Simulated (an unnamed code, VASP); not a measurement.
Ir in VASP and in the unnamed code

INCAR

```
SYSTEM = Ir
PREC = Accurate ; ENCUT = 600
EDIFF = 1E-6 ; ISMEAR = 0
SIGMA = 0.1 ; LREAL = .False.
LASPH = .True. ; NELM = 100
ALGO = Fast ; ISIF = 3
LWAVE = .False. ; LCHARG = .False.
GGA = PE ; IBRION = 2
NSW = 90 ; EDIFFG = -0.04
```

File KPOINTS:

```
Automatic mesh
0
Gamma
  6 6 6
  0 0 0
```

Contents of POSCAR:

```
Ir
1.0
    0.0000000000      2.5380291931      2.5380291931
    2.5380291931      0.0000000000      2.5380291931
    2.5380291931      2.5380291931      0.0000000000
Ir
2
Direct
    0.5000000000      0.5000000000      0.5000000000
    0.7500000000      0.7500000000      0.7500000000
```

Input for the unnamed code:

```yaml
crystal:
  lattice:
    - [0.0, 2.5380291931, 2.5380291931]
    - [2.5380291931, 0.0, 2.5380291931]
    - [2.5380291931, 2.5380291931, 0.0]
  atoms:
    - { symbol: Ir, position: [0.5, 0.5, 0.5] }
    - { symbol: Ir, position: [0.75, 0.75, 0.75] }
basis:
  ecutwfc: 420
kpoints:
  mp_grid: { grid: [6, 6, 6] }
hamiltonian:
  xc: pbe
scf:
  occupations: { method: gaussian, width: 0.1 }
  lower_state_search: "off"
output:
  forces: true
  stress: true
  eigenvalues: true
relax:
  adjacent_minimum: "off"
  f_tol: 0.04
  max_steps: 70
  cell: { stress_tol: 0.4 }
```

Alike in both runs: task relaxation of cell and atoms; functional PBE; k mesh 6 × 6 × 6; occupations gaussian, width 0.1 eV; no spin polarisation.

|  | VASP | unnamed code |
| --- | --- | --- |
| version | VASP 6.6.1 | unnamed code |
| potentials or method | VASP PAW PBE potentials, release 64 (Ir), cutoff 600 eV | scalar-relativistic, plane waves, PAW |
| valence electrons in the cell | 18 | 34 |

The unnamed code gave:

| Property | Result |
| --- | --- |
| gap on the k mesh at the Fermi level, each at its own relaxed structure (eV) | none |
| relaxed volume (Å³/atom) | 21.62 |
| relaxed cell length with the largest relative difference (Å) | 3.940 |

**Question.** What did VASP give for the same quantities?

**Answer.** gap on the k mesh at the Fermi level, each at its own relaxed structure (eV): none; relaxed volume (Å³/atom): 21.58; relaxed cell length with the largest relative difference (Å): 3.938.

A gap of «none» marks a metal or a gap that the smearing closes. VASP's potentials hold 18 valence electrons a cell and the unnamed code's 34, so a difference there can come from the potentials and not from the codes.

Neither program's run includes spin-orbit coupling. Noted on VASP's run: the volume moved by over 15 %.
